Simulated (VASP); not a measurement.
A run of VASP 6.6.1 is set up as follows.

File INCAR:

```
SYSTEM = CsCl
ALGO = Normal ; EDIFF = 1E-8
ENCUT = 500 ; GGA = PS
GGA_COMPAT = .FALSE. ; IBRION = 6
ISIF = 3 ; ISMEAR = 0
LASPH = .TRUE. ; LCHARG = .FALSE.
LREAL = .FALSE. ; LWAVE = .FALSE.
NELM = 120 ; NFREE = 2
NSW = 1 ; POTIM = 0.015
PREC = Accurate ; SIGMA = 0.01
```

The input KPOINTS:

```
k-points
0
G
  6 6 6
  0 0 0
```

The input POSCAR:

```
CsCl
1.0
    3.9529296348      0.0000000000      0.0000000000
    0.0000000000      3.9529296348      0.0000000000
    0.0000000000      0.0000000000      3.9529296348
Cs Cl
1 1
Direct
    0.0000000000      0.0000000000      0.0000000000
    0.5000000000      0.5000000000      0.5000000000
```

Potentials or basis: VASP PAW PBE potentials, release 64 (Cs_sv, Cl).

Run with:

```bash
$ cat potpaw_PBE.64/Cs_sv/POTCAR potpaw_PBE.64/Cl/POTCAR > POTCAR
$ mpirun -np 1 vasp_std > vasp.out
```

(1) What does it give for the elastic constants C11, C12, C44?

(2) What does it give for the Voigt bulk modulus?

(3) Estimate the highest phonon frequency at Γ, LO-TO splitting left out.

Answers

(1) 50, 19, 16 GPa.

(2) 29 GPa.

(3) 120 cm⁻¹.

On the elastic constants: the cell is under a pressure of 2.1 GPa, the mean of the first three numbers on OUTCAR's first "in kB" line. By the convention of its IBRION = 6 tables, VASP leaves the pressure out of the nine constants of the upper-left block (C11, C12, …, C33). The slopes of stress against strain, which give the moduli and decide stability, include it. So 2.1 GPa was added to those nine, and the others, such as C44, are unchanged. That makes C11 50 GPa in place of 48, and the Voigt bulk modulus 29 GPa in place of 27.

Caveat: the cell is under stress, which shifts elastic constants; the PAW data sets were made with another functional, which shifts forces and pressure a little.

Timing: the PBEsol elastic-constant run behind this (2 atoms in its input) needed 8.7 min (wall time) on one MPI rank of virtual AMD Turin. The host was shared, so the time is rough.
